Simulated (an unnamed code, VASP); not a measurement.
Al2CdO6: VASP beside the unnamed code

```
Al Cd O
1.0
     0.00000    3.75862    3.75862
     3.75862    0.00000    3.75862
     3.75862    3.75862    0.00000
Al Cd O
2 1 6
Direct
  0.75000 0.75000 0.75000
  0.25000 0.25000 0.25000
  0.00000 0.00000 0.00000
  0.50000 0.00000 0.00000
  0.00000 0.50000 0.50000
  0.00000 0.50000 0.00000
  0.50000 0.00000 0.50000
  0.00000 0.00000 0.50000
  0.50000 0.50000 0.00000
```

Change from the starting cell: ordered vacancies on the A sites of perovskite (Fm-3m, No. 225).

Alike in both runs: task single point; functional PBE; k mesh 4 × 4 × 4; occupations gaussian, width 0.1 eV; collinear spin.

```csv
,VASP,unnamed code
version,VASP 6.6.1,unnamed code
potentials or method,"VASP PAW PBE potentials, release 64 (Al, Cd, O)","scalar-relativistic, plane waves, PAW"
plane-wave cutoff (eV),520,420
valence electrons in the cell,54,62
```

The unnamed code gave:

- gap on the k mesh at the Fermi level (eV): none
- pressure (GPa): -3.0
- net moment per atom (μB): 0.44
- size of the moment on the site where the two differ most (μB): 0.59

Which values does VASP return?

gap on the k mesh at the Fermi level (eV): none; pressure (GPa): -3.0; net moment per atom (μB): 0.44; size of the moment on the site where the two differ most (μB): 0.58.

Site moments also hang on the region over which each program counts them. A gap of «none» marks a metal or a gap that the smearing closes. VASP's potentials hold 54 valence electrons a cell and the unnamed code's 62, so a difference there can come from the potentials and not from the codes.

The k mesh is coarse, so the values compare programs but aren't converged.

How long it took:

- unnamed code: 7.1 s of wall time on 1 thread of an Arm Neoverse V2, started by `dft run input.yaml --threads 1 --pin off --max-ram 2048MiB --backend cpu --events-out ev --progress --plain --runs-dir out`.

Each time is that of a single run on a shared host, so it is rough. A time includes anything else that the run computed. The unnamed code was a development build.
